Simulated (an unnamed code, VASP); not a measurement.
# Two plane-wave programs on P

Contents of INCAR:

```
  ALGO = Normal
  DIPOL = 0.5 0.5 0.390
  EDIFF = 1E-6
  ENCUT = 520
  GGA = PE
  IDIPOL = 3
  ISIF = 2
  ISMEAR = 0
  IVDW = 12
  LASPH = T
  LCHARG = F
  LDIPOL = T
  LREAL = F
  LWAVE = F
  NBANDS = 30
  NELM = 100
  PREC = Accurate
  SIGMA = 0.05
```

Contents of KPOINTS:

```
k-points
0
Gamma
  8 6 1
```

The input POSCAR:

```
P
1.0
    3.2961869629      0.0000000000      0.0000000000
    0.0000000000      4.4391557027      0.0000000000
    0.0000000000      0.0000000000     21.7461973615
P
8
Direct
    0.5000000000      0.9174951453      0.2069327306
    0.0000000000      0.5825048547      0.2069327306
    0.5000000000      0.0825048547      0.3045635322
    0.0000000000      0.4174951453      0.3045635322
    0.6250000000      0.0825048547      0.4751680723
    1.1250000000      0.4174951453      0.4751680723
    0.6250000000      0.9174951453      0.5727988740
    1.1250000000      0.5825048547      0.5727988740
```

Input for the unnamed code:

```yaml
crystal:
  lattice:
    - [3.2961869629, 0.0, 0.0]
    - [0.0, 4.4391557027, 0.0]
    - [0.0, 0.0, 21.7461973615]
  atoms:
    - { symbol: P, position: [0.5, 0.9174951453, 0.2069327306] }
    - { symbol: P, position: [0.0, 0.5825048547, 0.2069327306] }
    - { symbol: P, position: [0.5, 0.0825048547, 0.3045635322] }
    - { symbol: P, position: [0.0, 0.4174951453, 0.3045635322] }
    - { symbol: P, position: [0.625, 0.0825048547, 0.4751680723] }
    - { symbol: P, position: [1.125, 0.4174951453, 0.4751680723] }
    - { symbol: P, position: [0.625, 0.9174951453, 0.572798874] }
    - { symbol: P, position: [1.125, 0.5825048547, 0.572798874] }
basis:
  ecutwfc: 420
kpoints:
  mp_grid: { grid: [8, 6, 1] }
hamiltonian:
  xc: pbe
  dispersion: d3bj
scf:
  occupations: { method: gaussian, width: 0.05 }
output:
  forces: true
  eigenvalues: true
efield:
  axis: 3
  dipole_correction: true
  ramp_width: 0.04
```

Alike in both runs: task single point; functional PBE; dispersion D3(BJ); k mesh 8 × 6 × 1; occupations gaussian, width 0.05 eV; no spin polarisation.

```csv
,VASP,unnamed code
version,VASP 6.6.1,unnamed code
potentials or method,"VASP PAW PBE potentials, release 64 (P)","scalar-relativistic, plane waves, PAW"
plane-wave cutoff (eV),520,420
valence electrons in the cell,40,40
```

The unnamed code gave:

| Item | Value |
| --- | --- |
| gap on the k mesh at the Fermi level (eV) | 0.11 |
| least direct gap on the mesh (eV) | 0.11 |
| rms of the force components (eV/Å) | 0.021 |

Question: What did VASP give for the same quantities?

Answer: gap on the k mesh at the Fermi level (eV): 0.12; least direct gap on the mesh (eV): 0.12; rms of the force components (eV/Å): 0.022.

Atom by atom the forces differ by 0.031 eV/Å (rms over components).

Run times:

- unnamed code: 11 s of wall time on 1 thread of an Arm Neoverse V2, started by `dft run input.yaml --threads 1 --pin off --max-ram 3072MiB --backend cpu --events-out ev --progress --plain --runs-dir out`.

Each time is that of a single run on a shared host, so it is rough. A run may also have computed things that aren't shown. The unnamed code was a development build.
